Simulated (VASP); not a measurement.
# PbSe2 (Fm-3m) in VASP: a series of runs, part 2 of 2

VASP 6.6.1. The steps go on from the part before.

### 3 Single point, HSE06

Input file POSCAR:

```
PbSe2
1.0
    0.0000000000      3.5363334643      3.5363334643
    3.5363334643      0.0000000000      3.5363334643
    3.5363334643      3.5363334643      0.0000000000
Pb Se
1 2
Direct
    0.0000000000      0.0000000000      0.0000000000
    0.2500000000      0.2500000000      0.2500000000
    0.7500000000      0.7500000000      0.7500000000
```

Input file INCAR.step1:

```
PREC = Accurate
ENCUT = 400
EDIFF = 1E-5
ISMEAR = -1
SIGMA = 0.02
LREAL = False
LASPH = True
NELM = 120
ALGO = Normal
ISIF = 2
LWAVE = True
GGA = PE
NBANDS = 20
GGA_COMPAT = False
```

Input file INCAR.step2:

```
PREC = Accurate
ENCUT = 400
EDIFF = 1E-6
ISMEAR = -1
SIGMA = 0.02
LREAL = False
LASPH = True
NELM = 120
ALGO = Normal
ISIF = 2
LWAVE = False
LCHARG = True
GGA = PE
LHFCALC = True
HFSCREEN = 0.2079
PRECFOCK = Normal
LELF = True
LVHAR = True
ISTART = 1
NBANDS = 20
GGA_COMPAT = False
```

Input file KPOINTS:

```
regular mesh
0
Gamma
  4 4 4
```

Potentials or basis: VASP PAW PBE potentials, release 64 (Pb_d, Se).

Launch:

```sh
$ cat potpaw_PBE.64/Pb_d/POTCAR potpaw_PBE.64/Se/POTCAR > POTCAR
$ cp INCAR.step1 INCAR
$ mpirun -np 1 vasp_std > vasp.out
$ cp INCAR.step2 INCAR
$ mpirun -np 1 vasp_std > vasp.out
```

OUTCAR:

```text
PREC = Accurate
   ENCUT = 400
   EDIFF = 1E-6
   ISMEAR = -1
   LREAL = False
   LASPH = True
   NELM = 120
   ISIF = 2
   GGA = PE
   LHFCALC = True
   HFSCREEN = 0.2079
   PRECFOCK = Normal
   ISTART = 1

 ion  position               nearest neighbor table
   1  0.000  0.000  0.000-   3 3.06   3 3.06   3 3.06   2 3.06   3 3.06   2 3.06   2 3.06   2 3.06

   2  0.250  0.250  0.250-   1 3.06   1 3.06   1 3.06   1 3.06
   3  0.750  0.750  0.750-   1 3.06   1 3.06   1 3.06   1 3.06

  LATTYP: Found a face centered cubic cell.
 ALAT       =     7.0726669286

  Lattice vectors:

 A1 = (   0.0000000000,   3.5363334643,   3.5363334643)
 A2 = (   3.5363334643,   0.0000000000,   3.5363334643)
 A3 = (   3.5363334643,   3.5363334643,   0.0000000000)

Analysis of symmetry for initial positions (statically):
=====================================================================
 Subroutine PRICEL returns:
 Original cell was already a primitive cell.

[... 156 lines left out ...]
  ext. energy  EPLUGINS =         0.00000000
  ---------------------------------------------------
  free energy    TOTEN  =       -12.10376624 eV

  energy without entropy =      -12.08815123  energy(sigma->0) =      -12.09595874

 E-fermi :   2.8794     XC(G=0):  -7.5837

 val. band max:        2.7277079622   @ k =   0.5000   0.2500   0.0000
 cond. band min:       2.8804545075   @ k =   0.5000   0.2500   0.0000
 fundamental gap:      0.1527465452
 Fermi energy:         2.8793933830

 k-point     1 :       0.0000    0.0000    0.0000
  band No.  band energies     occupation
      1     -15.0491      2.00000
      2     -15.0491      2.00000
      3     -15.0491      2.00000
      4     -14.9964      2.00000
      5     -14.9964      2.00000
      6     -11.8822      2.00000
[... 173 lines left out ...]
     19      12.8850      0.00000
     20      12.8850      0.00000

------------------------ aborting loop because EDIFF is reached ----------------------------------------

  FORCE on cell =-STRESS in cart. coord.  units (eV):
  Direction    XX          YY          ZZ          XY          YZ          ZX
  --------------------------------------------------------------------------------------
  -------------------------------------------------------------------------------------
  Total       -0.4071147     -0.4071147     -0.4071147     -0.0000000      0.0000000     -0.0000000
  in kB       -7.3745885     -7.3745885     -7.3745885     -0.0000000      0.0000000     -0.0000000
  external PRESSURE =      -7.3745885 kB  Pullay stress =       0.0000000 kB

 VOLUME and BASIS-vectors are now :
 -----------------------------------------------------------------------------
  energy-cutoff  :      400.00
  volume of cell :       88.45
      direct lattice vectors                 reciprocal lattice vectors
     0.000000000  3.536333464  3.536333464    -0.141389381  0.141389381  0.141389381
     3.536333464  0.000000000  3.536333464     0.141389381 -0.141389381  0.141389381
     3.536333464  3.536333464  0.000000000     0.141389381  0.141389381 -0.141389381

 POSITION                                       TOTAL-FORCE (eV/Angst)
 -----------------------------------------------------------------------------------
      0.00000      0.00000      0.00000         0.000000      0.000000      0.000000
      1.76817      1.76817      1.76817        -0.000000     -0.000000     -0.000000
      5.30450      5.30450      5.30450         0.000000      0.000000      0.000000
 -----------------------------------------------------------------------------------
    total drift:                                0.000002     -0.000003     -0.000004

  FREE ENERGIE OF THE ION-ELECTRON SYSTEM (eV)
  ---------------------------------------------------
  free  energy   TOTEN  =       -12.1037662445 eV

  energy  without entropy=      -12.0881512296  energy(sigma->0) =      -12.09595874
```

OSZICAR.step1:

```text
N       E                     dE             d eps       ncg     rms          rms(c)
DAV:   1     0.197123569722E+03    0.19712E+03   -0.10158E+04   328   0.100E+03
DAV:   2     0.799567934533E+01   -0.18913E+03   -0.18227E+03   340   0.285E+02
DAV:   3    -0.981739765573E+01   -0.17813E+02   -0.17504E+02   416   0.970E+01
DAV:   4    -0.102943589183E+02   -0.47696E+00   -0.47614E+00   360   0.175E+01
DAV:   5    -0.103083322285E+02   -0.13973E-01   -0.13972E-01   424   0.308E+00    0.278E+00
DAV:   6    -0.101859655393E+02    0.12237E+00   -0.32639E-01   432   0.495E+00    0.168E+00
DAV:   7    -0.101875594054E+02   -0.15939E-02   -0.54551E-02   364   0.124E+00    0.754E-01
DAV:   8    -0.101902183736E+02   -0.26590E-02   -0.79035E-03   336   0.111E+00    0.754E-02
DAV:   9    -0.101902827211E+02   -0.64348E-04   -0.11160E-03   348   0.413E-01    0.456E-02
DAV:  10    -0.101903883779E+02   -0.10566E-03   -0.16384E-04   336   0.741E-02    0.146E-02
DAV:  11    -0.101904170789E+02   -0.28701E-04   -0.61064E-05   296   0.742E-02    0.655E-03
DAV:  12    -0.101904186717E+02   -0.15929E-05   -0.59295E-06   244   0.170E-02
   1 F= -.10190419E+02 E0= -.10182889E+02  d E =-.150586E-01
```

It took 22 min on 1 thread of Intel Xeon 8481C, shared host; peak memory 0.32 GiB.

Results:

| Property | Result |
| --- | --- |
| Free energy | -12.1038 eV |
| Pressure | -0.7 GPa |
| Band gap on the k mesh | zero (bands 13 and 14 overlap by 1.70 eV) |

Levels at points of the mesh, in eV from the Fermi level:
```csv
k point,band 10,band 11,band 12,band 13,band 14,band 15,band 16,band 17
"(0.00, 0.00, 0.00)",-2.47,-2.47,-1.06,-1.06,-1.06,3.06,3.06,3.06
"(0.50, 0.00, 0.00)",-2.78,-2.61,-1.65,-1.65,0.74,5.10,5.10,6.38
"(0.50, 0.50, 0.00)",-4.28,-1.35,0.46,0.46,0.89,3.51,6.45,6.45
```

Caveat: the k points lie up to 0.38 Å⁻¹ apart, too coarse for converged energies and pressures of a metal; the structure was generated, so it needn't be the stable form of PbSe2; the PAW data sets were made with another functional, which shifts forces and pressure a little; spin-orbit coupling is left out, which moves the levels of the heavy elements.

The gap in the log of VASP goes by the Fermi energy; the results here count the filled bands.